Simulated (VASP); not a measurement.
Crystal: P.

```
P
1.0
     4.40881    0.00000    0.00000
    -2.20440    3.81814    0.00000
     0.00000    0.00000    5.00194
P
3
Direct
  0.22540 0.00000 0.33333
  0.00000 0.22540 0.66667
  0.77460 0.77460 0.00000
```

* Program: VASP 6.6.1
* Task: relaxation of cell and atoms
* Functional: PBEsol
* Potentials or basis: VASP PAW PBE potentials, release 64 (P)
* Cutoff: 600 eV
* k mesh: 6 × 6 × 4
* Occupations: gaussian, width 0.1 eV
* Spin: no spin polarisation

At the start: pressure -12.9 GPa; volume 28.07 Å³/atom.

Question: How do energy, volume and symmetry change on relaxing?

Answer: Over 25 steps the energy falls by 1061.3 meV/atom and the volume is 14.18 Å³/atom (-49.5 %); space group P3_121 (No. 152, to 0.1 Å) before, Pm-3m (No. 221, to 0.1 Å).

Step by step:
```
step  energy change (eV)  largest force (eV/Å)  pressure (GPa)  volume (Å³)
   1              0.0000                1.8267          -12.86        84.20
   2             -0.9714                2.9143            9.21        59.54
   3             -1.2473                0.6743           -2.08        65.81
   4             -1.2479                0.7670           -1.64        65.47
   5             -1.3580                0.7122           -2.11        62.54
   6             -1.7530                1.1396           -2.19        54.25
   7             -2.6823                2.0853           14.54        39.79
   8             -2.2877                1.2190           39.43        34.92
   9             -2.6587                2.0722           17.36        39.09
  10             -2.6845                1.9456           17.96        38.85
  11             -2.7336                1.5598           20.13        38.11
  12             -2.6975                0.7705           26.05        36.67
  13             -2.7398                1.2996           21.57        37.63
  14             -2.7878                1.2210           20.16        37.92
  15             -2.9122                1.0009           15.35        38.79
  16             -3.0810                0.7106            7.74        40.58
  17             -3.1474                0.2132           -4.76        44.32
  18             -3.1623                0.3311           -1.73        43.23
  19             -3.1624                0.3453           -1.36        43.11
  20             -3.1661                0.3152           -1.21        43.04
  21             -3.1751                0.2219           -0.72        42.86
  22             -3.1832                0.0457            0.39        42.48
  23             -3.1834                0.0275            0.56        42.42
  24             -3.1834                0.0230            0.60        42.41
  25             -3.1838                0.0134            0.20        42.53
```

Final structure:
```
P
1.0
     3.39744    0.00000    0.00000
    -1.69872    2.94227    0.00000
     0.00000    0.00000    4.25508
P
3
Direct
  0.33270 0.00000 0.33333
  0.00000 0.33270 0.66667
  0.66730 0.66730 0.00000
```

Caveat: the volume moved by over 15 % at a fixed basis, so the end points are rough; the PAW data sets were made with another functional, which shifts forces and pressure a little; an odd number of electrons without spin polarisation forces a metal; a magnetic or distorted state may lie lower.

The PBEsol cell relaxation behind this (3 atoms in its input) took 3.2 min on one MPI rank of Intel Xeon 8481C. Command: `mpirun -np 1 vasp_std > vasp.out`. The host was shared, so the time is rough.
